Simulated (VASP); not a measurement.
A run of VASP 6.6.1 is set up as follows.

Contents of INCAR:

```
  PREC = Accurate
  ENCUT = 700
  EDIFF = 1E-7
  ISMEAR = 0
  SIGMA = 0.1
  LREAL = F
  LASPH = T
  NELM = 120
  ALGO = Normal
  ISIF = 3
  LWAVE = F
  LCHARG = F
  GGA = PE
  IBRION = 2
  NSW = 90
  EDIFFG = -0.04
  GGA_COMPAT = F
  NELMIN = 4
```

KPOINTS

```
regular mesh
0
Gamma
  6 6 6
```

File POSCAR:

```
Cd2SO
1.0
   -2.2667149800      2.2667149800      3.8551951300
    2.2667149800     -2.2667149800      3.8551951300
    2.2667149800      2.2667149800     -3.8551951300
Cd S O
2 1 1
Direct
    0.7349694500      0.7349694500      0.0000000000
    0.2650305500      0.2650305500      0.0000000000
    0.5000000000      0.5000000000      0.0000000000
    0.0000000000      0.0000000000      0.0000000000
```

Potentials or basis: VASP PAW PBE potentials, release 64 (Cd_sv_GW, S, O).

The run is started by

```console
$ cat potpaw_PBE.64/Cd_sv_GW/POTCAR potpaw_PBE.64/S/POTCAR potpaw_PBE.64/O/POTCAR > POTCAR
$ mpirun -np 1 vasp_std > vasp.out
```

What does it give for the relaxed cell?

a = 5.693 Å, b = 5.693 Å, c = 5.693 Å, α = 123.22°, β = 123.22°, γ = 84.51°.

What does it give for the relaxed volume?

30.88 Å³/atom.

Forces in eV/Å, atoms in the order of the input:
```
Cd   0.000  0.000 -0.016
Cd   0.000  0.000  0.016
S    0.000  0.000  0.000
O    0.000  0.000  0.000
```

Caveat: the volume moved by over 15 % at a fixed basis, so the end points are rough.

Cost: the PBE cell relaxation behind this (4 atoms in its input) needed 82 min of wall time on one MPI rank of Intel Xeon Platinum 8259CL (Skylake/Cascade Lake). The host was shared with other jobs, which can slow a run.
